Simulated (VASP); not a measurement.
# TeRu (Fm-3m) in VASP: single point with PBE

Aim: the single point of TeRu with PBE.

Program: VASP 6.6.1. These are calculated values, not measurements. Logs are shortened: lines on timing, memory, paths and dates and some standing lists are left out, and cuts for length are marked.

**1. The cell of the first run**

It takes space group Fm-3m (No. 225, cubic). Conventional cell: a = 5.735 Å, b = 5.735 Å, c = 5.735 Å, α = 90.00°, β = 90.00°, γ = 90.00°. Ru (site symmetry m-3m) has 6 Te at 2.87 Å within 3.8 Å. Te (site symmetry m-3m) has 6 Ru at 2.87 Å within 3.8 Å.

**2. Single point, PBE**

INCAR

```
SYSTEM = TeRu
  PREC = Accurate
  ENCUT = 500
  EDIFF = 1E-6
  ISMEAR = 1
  SIGMA = 0.0612
  LREAL = .FALSE.
  LASPH = .TRUE.
  NELM = 120
  ALGO = Normal
  ISIF = 2
  LWAVE = .FALSE.
  LCHARG = .TRUE.
  GGA = PE
  LELF = .TRUE.
  LVHAR = .TRUE.
  NBANDS = 17
  GGA_COMPAT = .FALSE.
```

KPOINTS

```
regular mesh
0
G
  10 10 10
  0 0 0
```

POSCAR

```
TeRu
1.0
    0.0000000000      2.8673400000      2.8673400000
    2.8673400000      0.0000000000      2.8673400000
    2.8673400000      2.8673400000      0.0000000000
Ru Te
1 1
Direct
    0.0000000000      0.0000000000      0.0000000000
    0.5000000000      0.5000000000      0.5000000000
```

Potentials or basis: VASP PAW PBE potentials, release 64 (Ru_pv, Te).

The run is started by

```
$ cat potpaw_PBE.64/Ru_pv/POTCAR potpaw_PBE.64/Te/POTCAR > POTCAR
$ mpirun -np 1 vasp_std > vasp.out
```

OUTCAR:

```text
SYSTEM = TeRu
   PREC = Accurate
   ENCUT = 500
   EDIFF = 1E-6
   ISMEAR = 1
   LREAL = .FALSE.
   LASPH = .TRUE.
   NELM = 120
   ISIF = 2
   GGA = PE

 ion  position               nearest neighbor table
   1  0.000  0.000  0.000-   2 2.87   2 2.87   2 2.87   2 2.87   2 2.87   2 2.87
   2  0.500  0.500  0.500-   1 2.87   1 2.87   1 2.87   1 2.87   1 2.87   1 2.87

  LATTYP: Found a face centered cubic cell.
 ALAT       =     5.7346800000

  Lattice vectors:

 A1 = (   0.0000000000,   2.8673400000,   2.8673400000)
 A2 = (   2.8673400000,   0.0000000000,   2.8673400000)
 A3 = (   2.8673400000,   2.8673400000,   0.0000000000)

Analysis of symmetry for initial positions (statically):
=====================================================================
 Subroutine PRICEL returns:
 Original cell was already a primitive cell.

 Routine SETGRP: Setting up the symmetry group for a
 face centered cubic supercell.

 Subroutine GETGRP returns: Found 48 space group operations
 (whereof 48 operations were pure point group operations)
 out of a pool of 48 trial point group operations.

The static configuration has the point symmetry O_h .

Analysis of symmetry for dynamics (positions and initial velocities):
=====================================================================
 Subroutine PRICEL returns:
 Original cell was already a primitive cell.

 Routine SETGRP: Setting up the symmetry group for a
 face centered cubic supercell.

 Subroutine GETGRP returns: Found 48 space group operations
 (whereof 48 operations were pure point group operations)
 out of a pool of 48 trial point group operations.

The dynamic configuration has the point symmetry O_h .

 Subroutine INISYM returns: Found 48 space group operations
 (whereof 48 operations are pure point group operations),
 and found     1 'primitive' translations

----------------------------------------------------------------------------------------

                                     Primitive cell

  volume of cell :      47.1485

  direct lattice vectors                    reciprocal lattice vectors
     0.000000000  2.867340000  2.867340000    -0.174377646  0.174377646  0.174377646
     2.867340000  0.000000000  2.867340000     0.174377646 -0.174377646  0.174377646
     2.867340000  2.867340000  0.000000000     0.174377646  0.174377646 -0.174377646

  length of vectors
     4.055031116  4.055031116  4.055031116     0.302030943  0.302030943  0.302030943

  position of ions in fractional coordinates (direct lattice)
     0.000000000  0.000000000  0.000000000
     0.500000000  0.500000000  0.500000000

  ion indices of the primitive-cell ions
   primitive index   ion index
                 1           1
                 2           2

----------------------------------------------------------------------------------------

 KPOINTS: regular mesh

Automatic generation of k-mesh.
 Grid dimensions read from file:
 generate k-points for:   10   10   10

 Generating k-lattice:

  Cartesian coordinates                     Fractional coordinates (reciprocal lattice)
    -0.017437765  0.017437765  0.017437765     0.100000000  0.000000000  0.000000000
     0.017437765 -0.017437765  0.017437765     0.000000000  0.100000000  0.000000000
     0.017437765  0.017437765 -0.017437765     0.000000000  0.000000000  0.100000000

  Length of vectors
     0.030203094  0.030203094  0.030203094

  Shift w.r.t. Gamma in fractional coordinates (k-lattice)
     0.000000000  0.000000000  0.000000000

 Subroutine IBZKPT returns following result:
 ===========================================

 Found     47 irreducible k-points:

 Following reciprocal coordinates:
            Coordinates               Weight
  0.000000  0.000000  0.000000      1.000000
  0.100000  0.000000  0.000000      8.000000
  0.200000  0.000000  0.000000      8.000000
  0.300000  0.000000  0.000000      8.000000
  0.400000  0.000000  0.000000      8.000000
  0.500000  0.000000  0.000000      4.000000
[... 16 lines left out ...]
  0.300000  0.300000  0.000000      6.000000
  0.400000  0.300000  0.000000     24.000000
 [... further k-points ...]
   k-points           NKPTS =     47   k-points in BZ     NKDIM =     47   number of bands    NBANDS=     17
   number of dos      NEDOS =    301   number of ions     NIONS =      2
   total plane-waves  NPLWV =  27000
   dimension x,y,z NGX =    30 NGY =   30 NGZ =   30
   dimension x,y,z NGXF=    60 NGYF=   60 NGZF=   60
   ions per type =               1   1
   NGX,Y,Z   is equivalent  to a cutoff of  12.30, 12.30, 12.30 a.u.
   NGXF,Y,Z  is equivalent  to a cutoff of  24.60, 24.60, 24.60 a.u.
 SYSTEM =  TeRu
   PREC   = accura    normal or accurate (medium, high low for compatibility)
   ISTART =      0    job   : 0-new  1-cont  2-samecut
   ICHARG =      2    charge: 1-file 2-atom 10-const
   ISPIN  =      1    spin polarized calculation?
   LNONCOLLINEAR =      F non collinear calculations
   LSORBIT =      F    spin-orbit coupling
   LASPH  =      T    aspherical Exc in radial PAW
   ENCUT  =  500.0 eV  36.75 Ry    6.06 a.u.   7.39  7.39  7.39*2*pi/ulx,y,z
   NELM   =    120;   NELMIN=  2; NELMDL= -5     # of ELM steps
   EDIFF  = 0.1E-05   stopping-criterion for ELM
   LREAL  =      F    real-space projection
   EDIFFG = 0.1E-04   stopping-criterion for IOM
   NSW    =      0    number of steps for IOM
   IBRION =     -1    ionic relax: 0-MD 1-quasi-New 2-CG
   NFREE  =      0    steps in history (QN), initial steepest desc. (CG)
   ISIF   =      2    stress and relaxation
   ISYM   =      2    0-nonsym 1-usesym 2-fastsym
   POTIM  = 0.5000    time-step for ionic-motion
   TEBEG  =    0.0;   TEEND  =   0.0 temperature during run
   PSTRESS=    0.0 pullay stress
   NELECT =      20.0000    total number of electrons
   NUPDOWN=      -1.0000    fix difference up-down
   EMIN   =  10.00;   EMAX   =-10.00  energy-range for DOS
   EFERMI =   0.00;   METHOD = LEGACY
   ISMEAR =     1;   SIGMA  =   0.06  broadening in eV -4-tet -1-fermi 0-gaus
   EFERMI_NEDOS =   21; number of points for ismear=-14 and -15
   IALGO  =     38    algorithm
   IMIX   =      4    mixing-type and parameters
     AMIX     =   0.40;   BMIX     =  1.00
     AMIX_MAG =   1.60;   BMIX_MAG =  1.00
  volume/ion in A,a.u.               =      23.57       159.09
  Fermi-wavevector in a.u.,A,eV,Ry     =   1.230068  2.324491 20.586516  1.513066
  Thomas-Fermi vector in A             =   2.364930
   LORBIT       =      0    0 simple, 1 ext, 2 COOP (PROOUT), +10 PAW based schemes
   GGA     = PE    functional components
   LHFCALC =     F    Hartree Fock is set to
   AEXX    =    0.0000 exact exchange contribution
   IVDW    =     0    specifies the selected vdW correction
   LEPSILON=     F    determine dielectric tensor
   LRPA    =     F    only Hartree local field effects (RPA)
 non-spin polarized calculation
 Methfessel and Paxton  Order N= 1 SIGMA  =   0.06
  energy-cutoff  :      500.00
  volume of cell :       47.15
 maximum number of plane-waves:      1243
 NGX is ok and might be reduce to    30

 number of electron      19.9999999 magnetization

 Free energy of the ion-electron system (eV)
  ---------------------------------------------------
  ext. energy  EPLUGINS =         0.00000000
  ---------------------------------------------------
  free energy    TOTEN  =       -11.05206508 eV

  energy without entropy =      -11.05125837  energy(sigma->0) =      -11.05179618

 E-fermi :   7.7303     XC(G=0): -10.7854

 val. band max:        7.7222602779   @ k =  -0.4000   0.4000   0.2000
 cond. band min:       7.7309373538   @ k =  -0.3000   0.4000   0.1000
 fundamental gap:      0.0086770758
 Fermi energy:         7.7303369096

 k-point     1 :       0.0000    0.0000    0.0000
  band No.  band energies     occupation
      1     -33.9894      2.00000
      2     -33.9894      2.00000
      3     -33.9894      2.00000
      4      -4.8626      2.00000
      5       6.4402      2.00000
      6       6.4402      2.00000
[... 9 lines left out ...]
     16      17.4363      0.00000
     17      17.4363      0.00000

 k-point     2 :       0.1000    0.0000    0.0000
  band No.  band energies     occupation
      1     -33.9905      2.00000
      2     -33.9895      2.00000
      3     -33.9895      2.00000
      4      -4.7634      2.00000
      5       5.8788      2.00000
      6       5.8827      2.00000
[... 9 lines left out ...]
     16      17.1117      0.00000
     17      17.3546      0.00000

 k-point     3 :       0.2000    0.0000    0.0000
  band No.  band energies     occupation
      1     -33.9932      2.00000
      2     -33.9896      2.00000
      3     -33.9896      2.00000
      4      -4.4821      2.00000
      5       4.6099      2.00000
      6       5.1761      2.00000
[... 9 lines left out ...]
     16      16.0536      0.00000
     17      17.5017      0.00000

 k-point     4 :       0.3000    0.0000    0.0000
  band No.  band energies     occupation
      1     -33.9967      2.00000
      2     -33.9898      2.00000
      3     -33.9898      2.00000
      4      -4.0770      2.00000
      5       3.3176      2.00000
      6       4.6321      2.00000
[... 9 lines left out ...]
     16      16.2359      0.00000
     17      17.8077      0.00000
[... 343 lines left out ...]
      1     -33.9959      2.00000
      2     -33.9924      2.00000
      3     -33.9895      2.00000
      4      -3.9791      2.00000
      5       3.3011      2.00000
      6       4.4617      2.00000
[... 9 lines left out ...]
     16      15.5333      0.00000
     17      17.6628      0.00000

 k-point    23 :       0.3000    0.3000    0.0000
  band No.  band energies     occupation
      1     -33.9955      2.00000
      2     -33.9921      2.00000
      3     -33.9921      2.00000
      4      -3.9635      2.00000
      5       3.2643      2.00000
      6       5.5779      2.00000
[... 9 lines left out ...]
     16      17.3200      0.00000
     17      17.3200      0.00000

 k-point    24 :       0.4000    0.3000    0.0000
  band No.  band energies     occupation
      1     -33.9971      2.00000
      2     -33.9928      2.00000
      3     -33.9925      2.00000
      4      -3.7408      2.00000
      5       3.0996      2.00000
      6       4.9660      2.00000
[... 9 lines left out ...]
     16      17.5778      0.00000
     17      19.2634      0.00000

 [... further k-points ...]

------------------------ aborting loop because EDIFF is reached ----------------------------------------

  FORCE on cell =-STRESS in cart. coord.  units (eV):
  Direction    XX          YY          ZZ          XY          YZ          ZX
  --------------------------------------------------------------------------------------
  -------------------------------------------------------------------------------------
  Total       -3.9302462     -3.9302462     -3.9302462      0.0000000      0.0000000      0.0000000
  in kB     -133.5558045   -133.5558045   -133.5558045      0.0000000      0.0000000      0.0000000
  external PRESSURE =    -133.5558045 kB  Pullay stress =       0.0000000 kB

 VOLUME and BASIS-vectors are now :
 -----------------------------------------------------------------------------
  energy-cutoff  :      500.00
  volume of cell :       47.15
      direct lattice vectors                 reciprocal lattice vectors
     0.000000000  2.867340000  2.867340000    -0.174377646  0.174377646  0.174377646
     2.867340000  0.000000000  2.867340000     0.174377646 -0.174377646  0.174377646
     2.867340000  2.867340000  0.000000000     0.174377646  0.174377646 -0.174377646

 POSITION                                       TOTAL-FORCE (eV/Angst)
 -----------------------------------------------------------------------------------
      0.00000      0.00000      0.00000        -0.000000      0.000000     -0.000000
      2.86734      2.86734      2.86734         0.000000     -0.000000      0.000000
 -----------------------------------------------------------------------------------
    total drift:                               -0.000000      0.000000      0.000000

  FREE ENERGIE OF THE ION-ELECTRON SYSTEM (eV)
  ---------------------------------------------------
  free  energy   TOTEN  =       -11.0520650841 eV

  energy  without entropy=      -11.0512583669  energy(sigma->0) =      -11.05179618
```

It took 31 s on 1 thread of Intel Xeon 8481C, shared host; peak memory 0.19 GiB.

What came out:

```
Free energy            : -11.0521 eV
Pressure               : -13.4 GPa
Band gap on the k mesh : zero (bands 10 and 11 overlap by 0.62 eV)
```

Levels at points of the mesh, in eV from the Fermi level:
```csv
k point,band 8,band 9,band 10,band 11,band 12,band 13
"(0.00, 0.00, 0.00)",-1.28,-1.28,-0.40,-0.40,-0.40,3.52
"(0.50, 0.00, 0.00)",-0.50,-0.50,-0.09,3.41,3.41,3.60
"(0.50, 0.50, 0.00)",-2.09,-0.89,-0.19,-0.19,0.31,1.89
```

Caveat: the cell stands under tension; spin-orbit coupling is left out, which moves the levels of the heavy elements.
